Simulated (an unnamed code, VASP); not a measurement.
One calculation of CaO, two programs

```
Ca O
1.0
    -2.35968   -0.07376   -2.42217
    -2.47214   -4.92940    2.38712
    -2.31514    4.91992    2.52515
Ca O
4 4
Cartesian
  -2.2967 -2.5524 -0.0956
  -2.4335 -0.0267 -2.4471
  -2.4514 -0.1867 2.5389
  -2.2622 2.2328 0.0527
  -2.5534 -2.1572 2.6243
  -2.3577 -0.0384 -0.2692
  -4.5979 0.0400 2.6594
  -2.4882 2.4389 2.4069
```

Change from the starting cell: cell x4, atoms moved at random (sigma 0.15 Å) and cell strained at random (1.5 %), then relaxed without symmetry.

Alike in both runs: task relaxation of cell and atoms; functional PBE; k mesh 4 × 4 × 4; occupations gaussian, width 0.1 eV; no spin polarisation.

|  | VASP | unnamed code |
| --- | --- | --- |
| version | VASP 6.6.1 | unnamed code |
| potentials or method | VASP PAW PBE potentials, release 64 (Ca_sv, O) | scalar-relativistic, plane waves, PAW |
| plane-wave cutoff (eV) | 600 | 420 |
| valence electrons in the cell | 64 | 64 |

|  | VASP | unnamed code | unnamed code less VASP |
| --- | --- | --- | --- |
| gap on the k mesh at the Fermi level, each at its own relaxed structure (eV) | 3.64 | 3.65 | +0.011 |
| relaxed volume (Å³/atom) | 14.15 | 14.09 | -0.060 |
| relaxed length of the cell vector where the two differ most in proportion (Å) | 3.422 | 3.415 | -0.0069 |

The k mesh is coarse, so the values compare programs but aren't converged.

Time and hardware:

|  | VASP | unnamed code |
| --- | --- | --- |
| wall time | not given | 82 s |
| run on | 1 core | 1 thread |
| processor | Intel Xeon 8259CL | Arm Neoverse V1 |
| launch command | `mpirun -np 1 vasp_std > vasp.out` | `dft run input.yaml --threads 1 --pin off --max-ram 2560MiB --backend cpu --events-out ev --progress --plain --runs-dir out` |

Each time is that of a single run on a host shared with other jobs, which can slow it. The unnamed code's time covers its whole relaxation, of 5 steps. The unnamed code was a development build.
